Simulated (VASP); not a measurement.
# Cu3O2 (I4/mmm) in VASP: a series of runs

Cu3O2 is run at these levels: PBE; tasks: single point.

Everything below comes from runs of VASP 6.6.1. Logs are shortened: lines on timing, memory, paths and dates and some standing lists are left out, and cuts for length are marked.

### 1 The cell of the first run

Symmetry: I4/mmm, No. 139, tetragonal system. The conventional cell has a = 4.148 Å, b = 4.148 Å, c = 7.733 Å, α = 90.00°, β = 90.00°, γ = 90.00°. Within 2.6 Å of Cu (site symmetry -4m2) lie 2 O at 1.93 Å. Cu (site symmetry 4/mmm) has 4 O at 2.07 Å within 2.7 Å. Within 2.6 Å of O (site symmetry mmm) lie 4 Cu at 1.93 to 2.07 Å.

### 2 Single point, PBE

INCAR

```
  PREC = Accurate
  ENCUT = 520
  EDIFF = 1E-6
  ISMEAR = 0
  SIGMA = 0.15
  LREAL = F
  LASPH = T
  NELM = 100
  ALGO = Normal
  ISIF = 2
  LWAVE = F
  LCHARG = T
  GGA = PE
  LELF = T
  LVHAR = T
  NBANDS = 30
```

KPOINTS

```
regular mesh
0
Gamma
  14 14 14
```

POSCAR

```
Cu3O2
1.0
   -2.0740000000      2.0740000000      3.8665000000
    2.0740000000     -2.0740000000      3.8665000000
    2.0740000000      2.0740000000     -3.8665000000
Cu O
3 2
Direct
    0.2500000000      0.7500000000      0.5000000000
    0.7500000000      0.2500000000      0.5000000000
    0.0000000000      0.0000000000      0.0000000000
    0.0000000000      0.5000000000      0.5000000000
    0.5000000000      0.0000000000      0.5000000000
```

Potentials or basis: VASP PAW PBE potentials, release 64 (Cu, O).

Launch:

```
> cat potpaw_PBE.64/Cu/POTCAR potpaw_PBE.64/O/POTCAR > POTCAR
> mpirun -np 1 vasp_std > vasp.out
```

OUTCAR:

```text
PREC = Accurate
   ENCUT = 520
   EDIFF = 1E-6
   ISMEAR = 0
   LREAL = F
   LASPH = T
   NELM = 100
   ISIF = 2
   GGA = PE

 ion  position               nearest neighbor table
   1  0.250  0.750  0.500-   4 1.93   5 1.93
   2  0.750  0.250  0.500-   4 1.93   5 1.93
   3  0.000  0.000  0.000-   4 2.07   5 2.07   4 2.07   5 2.07
   4  0.000  0.500  0.500-   1 1.93   2 1.93   3 2.07   3 2.07
   5  0.500  0.000  0.500-   1 1.93   2 1.93   3 2.07   3 2.07

  LATTYP: Found a body centered tetragonal cell.
 ALAT       =     4.1480000000
 C/A-ratio  =     1.8642719383

  Lattice vectors:

 A1 = (  -2.0740000000,   2.0740000000,   3.8665000000)
 A2 = (   2.0740000000,  -2.0740000000,   3.8665000000)
 A3 = (   2.0740000000,   2.0740000000,  -3.8665000000)

Analysis of symmetry for initial positions (statically):
=====================================================================
 Subroutine PRICEL returns:
 Original cell was already a primitive cell.

 Routine SETGRP: Setting up the symmetry group for a
 body centered tetragonal supercell.

 Subroutine GETGRP returns: Found 16 space group operations
 (whereof 16 operations were pure point group operations)
 out of a pool of 16 trial point group operations.

The static configuration has the point symmetry D_4h.

Analysis of symmetry for dynamics (positions and initial velocities):
=====================================================================
 Subroutine PRICEL returns:
 Original cell was already a primitive cell.

 Routine SETGRP: Setting up the symmetry group for a
 body centered tetragonal supercell.

 Subroutine GETGRP returns: Found 16 space group operations
 (whereof 16 operations were pure point group operations)
 out of a pool of 16 trial point group operations.

The dynamic configuration has the point symmetry D_4h.

 Subroutine INISYM returns: Found 16 space group operations
 (whereof 16 operations are pure point group operations),
 and found     1 'primitive' translations

----------------------------------------------------------------------------------------

                                     Primitive cell

  volume of cell :      66.5266

  direct lattice vectors                    reciprocal lattice vectors
[... 85 lines left out ...]
   ISTART =      0    job   : 0-new  1-cont  2-samecut
   ICHARG =      2    charge: 1-file 2-atom 10-const
   ISPIN  =      1    spin polarized calculation?
   LNONCOLLINEAR =      F non collinear calculations
   LSORBIT =      F    spin-orbit coupling
   LASPH  =      T    aspherical Exc in radial PAW
   ENCUT  =  520.0 eV  38.22 Ry    6.18 a.u.   9.02  9.02  9.02*2*pi/ulx,y,z
   NELM   =    100;   NELMIN=  2; NELMDL= -5     # of ELM steps
   EDIFF  = 0.1E-05   stopping-criterion for ELM
   LREAL  =      F    real-space projection
   EDIFFG = 0.1E-04   stopping-criterion for IOM
   NSW    =      0    number of steps for IOM
   IBRION =     -1    ionic relax: 0-MD 1-quasi-New 2-CG
   NFREE  =      0    steps in history (QN), initial steepest desc. (CG)
   ISIF   =      2    stress and relaxation
   ISYM   =      2    0-nonsym 1-usesym 2-fastsym
   POTIM  = 0.5000    time-step for ionic-motion
   TEBEG  =    0.0;   TEEND  =   0.0 temperature during run
   PSTRESS=    0.0 pullay stress
   NELECT =      45.0000    total number of electrons
   NUPDOWN=      -1.0000    fix difference up-down
   EMIN   =  10.00;   EMAX   =-10.00  energy-range for DOS
   EFERMI =   0.00;   METHOD = LEGACY
   ISMEAR =     0;   SIGMA  =   0.15  broadening in eV -4-tet -1-fermi 0-gaus
   EFERMI_NEDOS =   21; number of points for ismear=-14 and -15
   IALGO  =     38    algorithm
   IMIX   =      4    mixing-type and parameters
     AMIX     =   0.40;   BMIX     =  1.00
     AMIX_MAG =   1.60;   BMIX_MAG =  1.00
  volume/ion in A,a.u.               =      13.31        89.79
  Fermi-wavevector in a.u.,A,eV,Ry     =   1.437079  2.715685 28.098679  2.065195
  Thomas-Fermi vector in A             =   2.556196
   LORBIT       =      0    0 simple, 1 ext, 2 COOP (PROOUT), +10 PAW based schemes
   GGA     = PE    functional components
   LHFCALC =     F    Hartree Fock is set to
   AEXX    =    0.0000 exact exchange contribution
   IVDW    =     0    specifies the selected vdW correction
   LEPSILON=     F    determine dielectric tensor
   LRPA    =     F    only Hartree local field effects (RPA)
 non-spin polarized calculation
 Gauss-broadening in eV      SIGMA  =   0.15
  energy-cutoff  :      520.00
  volume of cell :       66.53
 maximum number of plane-waves:      1838
   NGX = 19   NGY = 19   NGZ = 19

 number of electron      44.9999995 magnetization

 Free energy of the ion-electron system (eV)
  ---------------------------------------------------
  ext. energy  EPLUGINS =         0.00000000
  ---------------------------------------------------
  free energy    TOTEN  =       -22.44975417 eV

  energy without entropy =      -22.42549434  energy(sigma->0) =      -22.43762426

 E-fermi :   3.2588     XC(G=0): -10.6458

 val. band max:        3.2549625841   @ k =  -0.2857   0.3571   0.1429
 cond. band min:       3.2650600385   @ k =  -0.2143   0.5000   0.0714
 fundamental gap:      0.0100974544
 Fermi energy:         3.2587782557

 k-point     1 :       0.0000    0.0000    0.0000
  band No.  band energies     occupation
      1     -15.0084      2.00000
      2     -14.0305      2.00000
      3      -2.2800      2.00000
      4      -1.4419      2.00000
      5      -1.4419      2.00000
      6      -1.0898      2.00000
[... 781 lines left out ...]
     29      13.1011      0.00000
     30      13.9469      0.00000

 [... further k-points ...]
[... 5 lines left out ...]
  --------------------------------------------------------------------------------------
  -------------------------------------------------------------------------------------
  Total       -2.4707299     -2.4707299     -8.3951795      0.0000000     -0.0000000      0.0000000
  in kB      -59.5032039    -59.5032039   -202.1831965      0.0000000     -0.0000000      0.0000000
  external PRESSURE =    -107.0632014 kB  Pullay stress =       0.0000000 kB

 VOLUME and BASIS-vectors are now :
 -----------------------------------------------------------------------------
  energy-cutoff  :      520.00
  volume of cell :       66.53
      direct lattice vectors                 reciprocal lattice vectors
    -2.074000000  2.074000000  3.866500000     0.000000000  0.241080039  0.129315919
     2.074000000 -2.074000000  3.866500000     0.241080039  0.000000000  0.129315919
     2.074000000  2.074000000 -3.866500000     0.241080039  0.241080039  0.000000000

 POSITION                                       TOTAL-FORCE (eV/Angst)
 -----------------------------------------------------------------------------------
      2.07400      0.00000      1.93325        -0.000000     -0.000000      0.000000
      0.00000      2.07400      1.93325        -0.000000      0.000000     -0.000000
      0.00000      0.00000      0.00000         0.000000     -0.000000     -0.000000
      2.07400      0.00000      0.00000         0.000000     -0.000000     -0.000000
      0.00000      2.07400      0.00000         0.000000     -0.000000     -0.000000
 -----------------------------------------------------------------------------------
    total drift:                                0.000000      0.000000      0.000000

  FREE ENERGIE OF THE ION-ELECTRON SYSTEM (eV)
  ---------------------------------------------------
  free  energy   TOTEN  =       -22.4497541702 eV

  energy  without entropy=      -22.4254943419  energy(sigma->0) =      -22.43762426
```

OSZICAR:

```text
N       E                     dE             d eps       ncg     rms          rms(c)
DAV:   1     0.434984969956E+03    0.43498E+03   -0.20713E+04 14848   0.224E+03
DAV:   2     0.413210845152E+02   -0.39366E+03   -0.37097E+03 14856   0.434E+02
DAV:   3    -0.262084619463E+02   -0.67530E+02   -0.63643E+02 20702   0.200E+02
[... 11 lines left out ...]
DAV:  15    -0.224498302922E+02   -0.59547E-05   -0.69371E-04 25732   0.496E-01    0.677E-02
DAV:  16    -0.224497795730E+02    0.50719E-04   -0.13093E-04 21478   0.144E-01    0.422E-02
DAV:  17    -0.224497552692E+02    0.24304E-04   -0.17886E-04 21584   0.124E-01    0.104E-02
DAV:  18    -0.224497546345E+02    0.63468E-06   -0.11128E-05 17888   0.436E-02    0.573E-03
DAV:  19    -0.224497541702E+02    0.46429E-06   -0.21244E-06  9934   0.184E-02
   1 F= -.22449754E+02 E0= -.22437624E+02  d E =-.242598E-01
```

Wall time 19 min (1 thread of Intel Xeon 8259CL, shared host); peak memory 0.49 GiB.

What came out:

```yaml
Free_energy: -22.4498 eV
Pressure: -10.7 GPa
Band_gap_on_the_k_mesh: zero (an odd number of electrons rules out a gap without spin polarisation)
```

Caveat: the stress differs along the axes, from -20 to -6 GPa.

### 3 Single point, PBE

This run uses another cell than the first one, of 13.38 Å³/atom.

INCAR

```
ALGO = Normal
EDIFF = 1E-6
ENCUT = 520
GGA = PE
ISIF = 2
ISMEAR = 0
LASPH = True
LCHARG = True
LELF = True
LREAL = False
LVHAR = True
LWAVE = False
NBANDS = 30
NELM = 60
PREC = Accurate
SIGMA = 0.15
```

KPOINTS

```
k-points
0
Gamma
  14 14 14
```

Edit POSCAR of step 2 so:

```diff
@@ -2,5 +2,5 @@
 1.0
-   -2.0740000000      2.0740000000      3.8665000000
-    2.0740000000     -2.0740000000      3.8665000000
-    2.0740000000      2.0740000000     -3.8665000000
+   -2.0536500000      2.0536500000      3.9644000000
+    2.0536500000     -2.0536500000      3.9644000000
+    2.0536500000      2.0536500000     -3.9644000000
 Cu O
```

Potentials or basis: VASP PAW PBE potentials, release 64 (Cu, O).

Launch:

```
> cat potpaw_PBE.64/Cu/POTCAR potpaw_PBE.64/O/POTCAR > POTCAR
> mpirun -np 1 vasp_std > vasp.out
```

Wall time 23 min (1 thread of Intel Xeon 8259CL, shared host); peak memory 0.53 GiB.

Results (log left out):

| Property | Result |
| --- | --- |
| Free energy | -22.2612 eV |
| Pressure | -12.5 GPa |
| Band gap on the k mesh | zero (an odd number of electrons rules out a gap without spin polarisation) |

Stress tensor (GPa, compression positive):
```
 -6.08   0.00   0.00
  0.00  -6.08   0.00
  0.00   0.00 -25.29
```

Levels at points of the mesh, in eV from the Fermi level:
| k point | band 19 | band 20 | band 21 | band 22 | band 23 | band 24 | band 25 | band 26 | band 27 | band 28 |
| --- | --- | --- | --- | --- | --- | --- | --- | --- | --- | --- |
| (0.00, 0.00, 0.00) | -1.39 | -1.18 | -0.73 | -0.73 | -0.03 | 0.29 | 5.16 | 5.16 | 6.41 | 7.00 |
| (0.50, 0.00, 0.00) | -1.32 | -1.16 | -0.78 | -0.40 | -0.27 | 2.34 | 2.69 | 7.61 | 7.64 | 8.01 |
| (0.50, 0.50, 0.00) | -1.28 | -0.46 | -0.21 | -0.21 | 0.85 | 1.33 | 3.00 | 3.42 | 6.40 | 8.88 |
| (0.50, 0.50, 0.50) | -1.42 | -1.20 | -1.18 | -0.30 | -0.30 | 3.06 | 3.74 | 6.05 | 6.05 | 7.51 |

Caveat: the stress differs along the axes, from -25 to -6 GPa.

### 4 Single point, PBE

This run uses another cell than the first one, of 13.57 Å³/atom.

INCAR

```
PREC = Accurate
ENCUT = 520
EDIFF = 1E-6
ISMEAR = 0
SIGMA = 0.15
LREAL = F
LASPH = T
NELM = 100
ALGO = Normal
ISIF = 2
LWAVE = F
LCHARG = F
GGA = PE
NBANDS = 30
```

KPOINTS

```
regular mesh
0
Gamma
  14 14 14
```

Edit POSCAR of step 3 so:

```diff
@@ -2,5 +2,5 @@
 1.0
-   -2.0536500000      2.0536500000      3.9644000000
-    2.0536500000     -2.0536500000      3.9644000000
-    2.0536500000      2.0536500000     -3.9644000000
+   -2.0943500000      2.0943500000      3.8665000000
+    2.0943500000     -2.0943500000      3.8665000000
+    2.0943500000      2.0943500000     -3.8665000000
 Cu O
```

Launch:

```
> cat potpaw_PBE.64/Cu/POTCAR potpaw_PBE.64/O/POTCAR > POTCAR
> mpirun -np 1 vasp_std > vasp.out
```

Wall time 19 min (1 thread of Intel Xeon 8259CL, shared host); peak memory 0.49 GiB.

Results (log left out):

| Quantity | Value |
| --- | --- |
| Free energy | -22.3976 eV |
| Pressure | -11.7 GPa |
| Band gap on the k mesh | zero (an odd number of electrons rules out a gap without spin polarisation) |

Stress tensor (GPa, compression positive):
```
 -7.07   0.00   0.00
  0.00  -7.07   0.00
  0.00   0.00 -20.96
```

Levels at points of the mesh, in eV from the Fermi level:
```csv
k point,band 19,band 20,band 21,band 22,band 23,band 24,band 25,band 26,band 27,band 28
"(0.00, 0.00, 0.00)",-1.40,-1.24,-0.64,-0.64,0.15,0.30,5.15,5.15,6.34,6.97
"(0.50, 0.00, 0.00)",-1.26,-1.13,-0.72,-0.41,-0.24,2.58,2.87,7.46,7.67,7.83
"(0.50, 0.50, 0.00)",-1.29,-0.39,-0.27,-0.22,0.96,1.14,3.10,3.54,6.74,8.78
"(0.50, 0.50, 0.50)",-1.46,-1.24,-1.17,-0.23,-0.23,2.89,4.08,6.08,6.08,7.41
```

Caveat: the stress differs along the axes, from -21 to -7 GPa. With open d or f shells a metallic result of PBE can be an artefact of self-interaction; +U or a hybrid may open a gap.

### 5 Single point, PBE

This run uses another cell than the first one, of 11.96 Å³/atom.

INCAR

```
ALGO     = Normal         # electronic algorithm
EDIFF    = 1E-6           # SCF threshold, eV
ENCUT    = 820            # plane-wave cutoff, eV
GGA      = PE             # functional
GGA_COMPAT= F            
ISIF     = 2              # what is computed and relaxed
ISMEAR   = 0              # smearing method
LASPH    = T              # aspherical terms in the spheres
LCHARG   = F              # write CHGCAR
LREAL    = F              # projectors in reciprocal space
LWAVE    = F              # write WAVECAR
NBANDS   = 42             # bands
NELM     = 120            # most SCF steps
PREC     = Accurate       # precision mode
SIGMA    = 0.15           # smearing width, eV
```

KPOINTS

```
k-points
0
Gamma
  14 14 14
```

Edit POSCAR of step 4 so:

```diff
@@ -2,5 +2,5 @@
 1.0
-   -2.0943500000      2.0943500000      3.8665000000
-    2.0943500000     -2.0943500000      3.8665000000
-    2.0943500000      2.0943500000     -3.8665000000
+   -2.0740000000      2.0740000000      3.4749500000
+    2.0740000000     -2.0740000000      3.4749500000
+    2.0740000000      2.0740000000     -3.4749500000
 Cu O
```

Potentials or basis: VASP PAW PBE potentials, release 64 (Cu_sv_GW, O).

Launch:

```
> cat potpaw_PBE.64/Cu_sv_GW/POTCAR potpaw_PBE.64/O/POTCAR > POTCAR
> mpirun -np 1 vasp_std > vasp.out
```

Wall time 30 min (1 thread of Intel Xeon Platinum 8488C (Sapphire Rapids), shared host); peak memory 1.1 GiB.

The run converged. Its results:

```
Free energy            : -22.6542 eV
Pressure               : 10.0 GPa
Band gap on the k mesh : zero (an odd number of electrons rules out a gap without spin polarisation)
```

Stress tensor (GPa, compression positive):
```
 0.00  0.00  0.00
 0.00  0.00  0.00
 0.00  0.00 29.95
```

Levels at points of the mesh, in eV from the Fermi level:
```csv
k point,band 31,band 32,band 33,band 34,band 35,band 36,band 37,band 38,band 39,band 40
"(0.00, 0.00, 0.00)",-1.72,-1.69,-0.60,-0.60,0.36,0.89,5.12,5.12,6.99,7.13
"(0.50, 0.00, 0.00)",-1.48,-1.31,-0.90,-0.64,-0.19,3.26,3.49,7.79,8.14,8.36
"(0.50, 0.50, 0.00)",-1.56,-0.61,-0.36,-0.27,0.59,0.99,3.70,3.96,8.41,9.02
"(0.50, 0.50, 0.50)",-1.81,-1.72,-1.25,-0.16,-0.16,2.93,5.34,6.31,6.31,7.13
```

Caveat: the stress differs along the axes, from 0 to 30 GPa. With open d or f shells a metallic result of PBE can be an artefact of self-interaction; +U or a hybrid may open a gap.

### 6 Single point, PBE

This run uses another cell than the first one, of 11.42 Å³/atom.

INCAR

```
PREC = Accurate ; ENCUT = 820
EDIFF = 1E-6 ; ISMEAR = 0
SIGMA = 0.15 ; LREAL = False
LASPH = True ; NELM = 120
ALGO = Normal ; ISIF = 2
LWAVE = False ; LCHARG = False
GGA = PE ; NBANDS = 42
GGA_COMPAT = False
```

KPOINTS

```
regular mesh
0
Gamma
  14 14 14
```

Edit POSCAR of step 5 so:

```diff
@@ -2,5 +2,5 @@
 1.0
-   -2.0740000000      2.0740000000      3.4749500000
-    2.0740000000     -2.0740000000      3.4749500000
-    2.0740000000      2.0740000000     -3.4749500000
+   -1.9723500000      1.9723500000      3.6707248177
+    1.9723500000     -1.9723500000      3.6707248177
+    1.9723500000      1.9723500000     -3.6707248177
 Cu O
```

Potentials or basis: VASP PAW PBE potentials, release 64 (Cu_sv_GW, O).

Launch:

```
> cat potpaw_PBE.64/Cu_sv_GW/POTCAR potpaw_PBE.64/O/POTCAR > POTCAR
> mpirun -np 1 vasp_std > vasp.out
```

It took 34 min on 1 thread of Intel Xeon Platinum 8488C (Sapphire Rapids), shared host; peak memory 1.1 GiB.

Results (log left out):

```
Free energy            : -22.8671 eV
Pressure               : 5.5 GPa
Band gap on the k mesh : zero (an odd number of electrons rules out a gap without spin polarisation)
```

Stress tensor (GPa, compression positive):
```
6.04 0.00 0.00
0.00 6.04 0.00
0.00 0.00 4.29
```

Levels at points of the mesh, in eV from the Fermi level:
```csv
k point,band 32,band 33,band 34,band 35,band 36,band 37,band 38,band 39
"(0.00, 0.00, 0.00)",-1.51,-0.95,-0.95,0.41,0.43,5.16,5.16,7.15
"(0.50, 0.00, 0.00)",-1.39,-1.03,-0.64,-0.22,2.73,3.20,8.30,8.37
"(0.50, 0.50, 0.00)",-0.57,-0.51,-0.23,0.25,1.43,3.56,3.67,7.65
"(0.50, 0.50, 0.50)",-1.51,-1.31,-0.43,-0.43,3.53,4.59,6.31,6.31
```

Caveat: the cell stands under pressure. With open d or f shells a metallic result of PBE can be an artefact of self-interaction; +U or a hybrid may open a gap.

### 7 The runs side by side

```csv
potentials or basis,cell,cutoff (eV),gap on the mesh (eV),pressure (GPa)
"VASP PAW PBE potentials, release 64 (Cu, O)","a = 4.853 Å, angles 129.4, 129.4, 74.4°, 5 atoms",520,none,-10.7
"VASP PAW PBE potentials, release 64 (Cu, O)","a = 4.914 Å, angles 130.6, 130.6, 72.5°, 5 atoms",520,none,-12.5
"VASP PAW PBE potentials, release 64 (Cu, O)","a = 4.871 Å, angles 129.1, 129.1, 74.9°, 5 atoms",520,none,-11.7
"VASP PAW PBE potentials, release 64 (Cu_sv_GW, O)","a = 4.547 Å, angles 125.7, 125.7, 80.3°, 5 atoms",820,none,10.0
"VASP PAW PBE potentials, release 64 (Cu_sv_GW, O)","a = 4.610 Å, angles 129.3, 129.3, 74.5°, 5 atoms",820,none,5.5
```

Alike in all rows: task single point; level PBE; no spin polarisation; k mesh 14 × 14 × 14; smearing gaussian 0.15 eV.

Caveats: the stress differs along the axes, from -20 to -6 GPa (at least some runs); the stress differs along the axes, from -25 to -6 GPa (at least some runs); the stress differs along the axes, from -21 to -7 GPa (at least some runs); the stress differs along the axes, from 0 to 30 GPa (at least some runs); the cell stands under pressure (at least some runs).

Absolute energies hang on the potentials; compare differences alone.
